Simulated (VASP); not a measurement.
# MgSe (Imm2) in VASP: further runs, part 2 of 2

VASP 6.6.1. The steps go on from the part before.

### 4 Single point, PBEsol (strained cell)

File INCAR:

```
PREC = Accurate ; ENCUT = 600
EDIFF = 1E-6 ; ISMEAR = 0
SIGMA = 0.02 ; LREAL = False
LASPH = True ; NELM = 120
ALGO = Normal ; ISIF = 2
LWAVE = False ; LCHARG = False
GGA = PS ; NBANDS = 11
GGA_COMPAT = False
```

File KPOINTS:

```
Automatic mesh
0
Gamma
  6 6 6
```

File POSCAR:

```
MgSe
1.0
    0.0170166644      2.9811999502      2.9516469640
    2.9811999502      0.0170166644      2.9516469640
    2.9982166146      2.9982166146      0.0000000000
Mg Se
1 1
Direct
    0.0011469352      0.0011469352     -0.0011469352
    0.2488530648      0.2488530648      0.2511469352
```

Potentials or basis: VASP PAW PBE potentials, release 64 (Mg, Se).

Started as:

```console
cat potpaw_PBE.64/Mg/POTCAR potpaw_PBE.64/Se/POTCAR > POTCAR
mpirun -np 1 vasp_std > vasp.out
```

OUTCAR:

```text
PREC = Accurate
   ENCUT = 600
   EDIFF = 1E-6
   ISMEAR = 0
   LREAL = False
   LASPH = True
   NELM = 120
   ISIF = 2
   GGA = PS

 ion  position               nearest neighbor table
   1  0.001  0.001  0.999-   2 2.57   2 2.57   2 2.58   2 2.58
   2  0.249  0.249  0.251-   1 2.57   1 2.57   1 2.58   1 2.58

  LATTYP: Found a body centered orthorhombic cell.
 ALAT       =     4.1919882041
 B/A-ratio  =     1.0114815197
 C/A-ratio  =     1.4082324760

  Lattice vectors:

 A1 = (   2.9811999502,   0.0170166644,  -2.9516469640)
 A2 = (  -2.9811999502,  -0.0170166644,  -2.9516469640)
 A3 = (   0.0170166644,   2.9811999502,   2.9516469640)

Analysis of symmetry for initial positions (statically):
=====================================================================
 Subroutine PRICEL returns:
 Original cell was already a primitive cell.

 Routine SETGRP: Setting up the symmetry group for a
 body centered orthorhombic supercell.

 Subroutine GETGRP returns: Found  4 space group operations
 (whereof  4 operations were pure point group operations)
 out of a pool of  8 trial point group operations.

The static configuration has the point symmetry C_2v.

Analysis of symmetry for dynamics (positions and initial velocities):
=====================================================================
 Subroutine PRICEL returns:
 Original cell was already a primitive cell.

 Routine SETGRP: Setting up the symmetry group for a
 body centered orthorhombic supercell.

 Subroutine GETGRP returns: Found  4 space group operations
 (whereof  4 operations were pure point group operations)
 out of a pool of  8 trial point group operations.

The dynamic configuration has the point symmetry C_2v.

 Subroutine INISYM returns: Found  4 space group operations
 (whereof  4 operations are pure point group operations),
 and found     1 'primitive' translations

----------------------------------------------------------------------------------------

                                     Primitive cell

  volume of cell :      52.4641

  direct lattice vectors                    reciprocal lattice vectors
     0.017016664  2.981199950  2.951646964    -0.168680527  0.168680527  0.169396952
     2.981199950  0.017016664  2.951646964     0.168680527 -0.168680527  0.169396952
     2.998216615  2.998216615  0.000000000     0.166765803  0.166765803 -0.169396952

  length of vectors
     4.195242843  4.195242843  4.240118599     0.292577457  0.292577457  0.290373885

  position of ions in fractional coordinates (direct lattice)
     0.001146935  0.001146935  0.998853065
     0.248853065  0.248853065  0.251146935

  ion indices of the primitive-cell ions
   primitive index   ion index
                 1           1
                 2           2

----------------------------------------------------------------------------------------

 KPOINTS: Automatic mesh

Automatic generation of k-mesh.
 Grid dimensions read from file:
 generate k-points for:    6    6    6

 Generating k-lattice:

  Cartesian coordinates                     Fractional coordinates (reciprocal lattice)
    -0.028113421  0.028113421  0.028232825     0.166666667 -0.000000000  0.000000000
     0.028113421 -0.028113421  0.028232825    -0.000000000  0.166666667  0.000000000
     0.027794300  0.027794300 -0.028232825     0.000000000  0.000000000  0.166666667

  Length of vectors
     0.048762909  0.048762909  0.048395648

  Shift w.r.t. Gamma in fractional coordinates (k-lattice)
     0.000000000  0.000000000  0.000000000

 Subroutine IBZKPT returns following result:
 ===========================================

 Found     46 irreducible k-points:

 Following reciprocal coordinates:
            Coordinates               Weight
  0.000000  0.000000  0.000000      1.000000
  0.166667 -0.000000  0.000000      4.000000
  0.333333  0.000000  0.000000      4.000000
  0.500000  0.000000  0.000000      2.000000
  0.166667  0.166667  0.000000      2.000000
  0.333333  0.166667  0.000000      4.000000
[... 16 lines left out ...]
 -0.166667  0.333333  0.166667      4.000000
  0.500000  0.500000  0.166667      4.000000
 [... further k-points ...]
   k-points           NKPTS =     46   k-points in BZ     NKDIM =     46   number of bands    NBANDS=     11
   number of dos      NEDOS =    301   number of ions     NIONS =      2
   total plane-waves  NPLWV =  46656
   dimension x,y,z NGX =    36 NGY =   36 NGZ =   36
   dimension x,y,z NGXF=    72 NGYF=   72 NGZF=   72
   ions per type =               1   1
   NGX,Y,Z   is equivalent  to a cutoff of  14.27, 14.27, 14.11 a.u.
   NGXF,Y,Z  is equivalent  to a cutoff of  28.53, 28.53, 28.23 a.u.
 SYSTEM =  unknown system
   PREC   = accura    normal or accurate (medium, high low for compatibility)
   ISTART =      0    job   : 0-new  1-cont  2-samecut
   ICHARG =      2    charge: 1-file 2-atom 10-const
   ISPIN  =      1    spin polarized calculation?
   LNONCOLLINEAR =      F non collinear calculations
   LSORBIT =      F    spin-orbit coupling
   LASPH  =      T    aspherical Exc in radial PAW
   ENCUT  =  600.0 eV  44.10 Ry    6.64 a.u.   8.38  8.38  8.47*2*pi/ulx,y,z
   NELM   =    120;   NELMIN=  2; NELMDL= -5     # of ELM steps
   EDIFF  = 0.1E-05   stopping-criterion for ELM
   LREAL  =      F    real-space projection
[... 7 lines left out ...]
   TEBEG  =    0.0;   TEEND  =   0.0 temperature during run
   PSTRESS=    0.0 pullay stress
   NELECT =       8.0000    total number of electrons
   NUPDOWN=      -1.0000    fix difference up-down
   EMIN   =  10.00;   EMAX   =-10.00  energy-range for DOS
   EFERMI =   0.00;   METHOD = LEGACY
   ISMEAR =     0;   SIGMA  =   0.02  broadening in eV -4-tet -1-fermi 0-gaus
   EFERMI_NEDOS =   21; number of points for ismear=-14 and -15
   IALGO  =     38    algorithm
   IMIX   =      4    mixing-type and parameters
     AMIX     =   0.40;   BMIX     =  1.00
     AMIX_MAG =   1.60;   BMIX_MAG =  1.00
  volume/ion in A,a.u.               =      26.23       177.02
  Fermi-wavevector in a.u.,A,eV,Ry     =   0.874616  1.652784 10.407816  0.764953
  Thomas-Fermi vector in A             =   1.994172
   LORBIT       =      0    0 simple, 1 ext, 2 COOP (PROOUT), +10 PAW based schemes
   GGA     = PS    functional components
   LHFCALC =     F    Hartree Fock is set to
   AEXX    =    0.0000 exact exchange contribution
   IVDW    =     0    specifies the selected vdW correction
   LEPSILON=     F    determine dielectric tensor
   LRPA    =     F    only Hartree local field effects (RPA)
 non-spin polarized calculation
 Gauss-broadening in eV      SIGMA  =   0.02
  energy-cutoff  :      600.00
  volume of cell :       52.46
 maximum number of plane-waves:      1799
 NGX is ok and might be reduce to    36
   NGX = 17   NGY = 17   NGZ = 17

 number of electron       8.0000000 magnetization

 Free energy of the ion-electron system (eV)
  ---------------------------------------------------
  ext. energy  EPLUGINS =         0.00000000
  ---------------------------------------------------
  free energy    TOTEN  =        -8.00423342 eV

  energy without entropy =       -8.00423342  energy(sigma->0) =       -8.00423342

 E-fermi :   0.7259     XC(G=0):  -8.3620

 val. band max:        0.6207913338   @ k =   0.0000   0.0000   0.0000
 cond. band min:       3.1026581343   @ k =   0.0000   0.0000   0.0000
 fundamental gap:      2.4818668005
 Fermi energy:         0.7258966772

 k-point     1 :       0.0000    0.0000    0.0000
  band No.  band energies     occupation
      1     -11.0361      2.00000
      2       0.5519      2.00000
      3       0.6121      2.00000
      4       0.6208      2.00000
      5       3.1027      0.00000
      6       7.5852      0.00000
      7       7.6612      0.00000
      8       7.7246      0.00000
      9      10.7634      0.00000
     10      10.9273      0.00000
     11      12.1453      0.00000
[... 309 lines left out ...]
 k-point    24 :       0.5000    0.5000    0.1667
  band No.  band energies     occupation
      1     -10.3328      2.00000
      2      -2.1636      2.00000
      3      -0.9237      2.00000
      4      -0.3493      2.00000
      5       4.5654      0.00000
      6       6.1258      0.00000
      7       9.3116      0.00000
      8      10.1841      0.00000
      9      11.4055      0.00000
     10      13.4789      0.00000
     11      14.3739      0.00000

 [... further k-points ...]

------------------------ aborting loop because EDIFF is reached ----------------------------------------

  FORCE on cell =-STRESS in cart. coord.  units (eV):
  Direction    XX          YY          ZZ          XY          YZ          ZX
  --------------------------------------------------------------------------------------
  -------------------------------------------------------------------------------------
  Total       -0.0614615     -0.0614615     -0.0092395     -0.0819232      0.0000000      0.0000000
  in kB       -1.8769438     -1.8769438     -0.2821609     -2.5018150      0.0000000      0.0000000
  external PRESSURE =      -1.3453495 kB  Pullay stress =       0.0000000 kB

 VOLUME and BASIS-vectors are now :
 -----------------------------------------------------------------------------
  energy-cutoff  :      600.00
  volume of cell :       52.46
      direct lattice vectors                 reciprocal lattice vectors
     0.017016664  2.981199950  2.951646964    -0.168680527  0.168680527  0.169396952
     2.981199950  0.017016664  2.951646964     0.168680527 -0.168680527  0.169396952
     2.998216615  2.998216615  0.000000000     0.166765803  0.166765803 -0.169396952

 POSITION                                       TOTAL-FORCE (eV/Angst)
 -----------------------------------------------------------------------------------
      2.99822      2.99822      0.00677        -0.000000     -0.000000     -0.001090
      1.49911      1.49911      1.46905         0.000000      0.000000      0.001090
 -----------------------------------------------------------------------------------
    total drift:                                0.000000      0.000000      0.000041

  FREE ENERGIE OF THE ION-ELECTRON SYSTEM (eV)
  ---------------------------------------------------
  free  energy   TOTEN  =        -8.0042334156 eV

  energy  without entropy=       -8.0042334156  energy(sigma->0) =       -8.00423342
```

OSZICAR:

```text
N       E                     dE             d eps       ncg     rms          rms(c)
DAV:   1     0.255858235645E+02    0.25586E+02   -0.35311E+03  1012   0.638E+02
DAV:   2    -0.636963019087E+01   -0.31955E+02   -0.30354E+02  1230   0.961E+01
DAV:   3    -0.835366155343E+01   -0.19840E+01   -0.19812E+01  1238   0.265E+01
DAV:   4    -0.836772066195E+01   -0.14059E-01   -0.14058E-01  1195   0.266E+00
DAV:   5    -0.836783547313E+01   -0.11481E-03   -0.11481E-03  1217   0.239E-01    0.292E+00
DAV:   6    -0.804527125396E+01    0.32256E+00   -0.65639E-01  1099   0.282E+00    0.174E+00
DAV:   7    -0.800312134044E+01    0.42150E-01   -0.23834E-01  1168   0.181E+00    0.949E-01
DAV:   8    -0.800445300257E+01   -0.13317E-02   -0.10328E-02  1174   0.517E-01    0.335E-01
DAV:   9    -0.800419376001E+01    0.25924E-03   -0.55857E-04  1207   0.111E-01    0.170E-01
DAV:  10    -0.800423161047E+01   -0.37850E-04   -0.34066E-04  1129   0.755E-02    0.194E-02
DAV:  11    -0.800423287801E+01   -0.12675E-05   -0.22613E-05  1216   0.192E-02    0.185E-02
DAV:  12    -0.800423341562E+01   -0.53761E-06   -0.14417E-06  1180   0.584E-03
   1 F= -.80042334E+01 E0= -.80042334E+01  d E =-.533765E-16
```

stdout:

```text
POSCAR found type information on POSCAR MgSe
 POSCAR found :  2 types and       2 ions
 scaLAPACK will be used
 -----------------------------------------------------------------------------
|                                                                             |
|                                                                             |
|     You enforced a specific xc type in the INCAR file but a different       |
|     I HOPE YOU KNOW WHAT YOU ARE DOING!                                     |
|                                                                             |
 -----------------------------------------------------------------------------

 LDA part: xc-table for (Slater+PW92), standard interpolation
 POSCAR, INCAR and KPOINTS ok, starting setup
 FFT: planning ... GRIDC
 FFT: planning ... GRID_SOFT
 FFT: planning ... GRID
 WAVECAR not read
 entering main loop
```

It took 14 s on 1 thread of Intel Xeon 6975P-C (Granite Rapids), shared host; peak memory 0.22 GiB.

Results:

```
Free energy            : -8.0042 eV
Pressure               : -0.1 GPa
Band gap on the k mesh : 2.48 eV
```

Stress tensor (GPa, compression positive):
```
-0.19 -0.25  0.00
-0.25 -0.19  0.00
 0.00  0.00 -0.03
```

Levels at points of the mesh, in eV from the valence-band top:
| k point | band 1 | band 2 | band 3 | band 4 | band 5 | band 6 | band 7 | band 8 | band 9 |
| --- | --- | --- | --- | --- | --- | --- | --- | --- | --- |
| (0.00, 0.00, 0.00) | -11.66 | -0.07 | -0.01 | 0.00 | 2.48 | 6.96 | 7.04 | 7.10 | 10.14 |
| (0.50, 0.00, 0.00) | -11.09 | -3.27 | -0.45 | -0.38 | 4.08 | 6.73 | 6.87 | 7.99 | 11.43 |
| (0.50, 0.50, 0.00) | -10.90 | -2.96 | -1.23 | -1.13 | 3.24 | 4.74 | 10.65 | 11.12 | 11.14 |
| (0.00, 0.00, 0.50) | -11.10 | -3.29 | -0.39 | -0.37 | 4.13 | 6.84 | 6.88 | 7.99 | 11.40 |
| (0.50, 0.00, 0.50) | -10.91 | -3.01 | -1.14 | -1.13 | 3.27 | 4.81 | 10.53 | 11.09 | 11.26 |

Caveat: the cell differs from its parent crystal (strained cell); the PAW data sets were made with another functional, which shifts forces and pressure a little.

### 5 Summary

| cell | gap on the mesh (eV) | pressure (GPa) |
| --- | --- | --- |
| a = 4.201, b = 4.201, c = 4.240 Å, angles 59.7, 59.7, 59.8°, 2 atoms | 2.47 | -0.2 |
| a = 4.199, b = 4.199, c = 4.240 Å, angles 59.7, 59.7, 59.8°, 2 atoms | 2.47 | -0.2 |
| a = 4.195, b = 4.195, c = 4.240 Å, angles 59.6, 59.6, 59.9°, 2 atoms | 2.48 | -0.1 |

Alike in all rows: task single point; level PBEsol; potentials or basis VASP PAW PBE potentials, release 64 (Mg, Se); no spin polarisation; k mesh 6 × 6 × 6; cutoff (eV) 600; smearing gaussian 0.02 eV.

Caveats: the PAW data sets were made with another functional, which shifts forces and pressure a little.

Absolute energies hang on the potentials; compare differences alone.
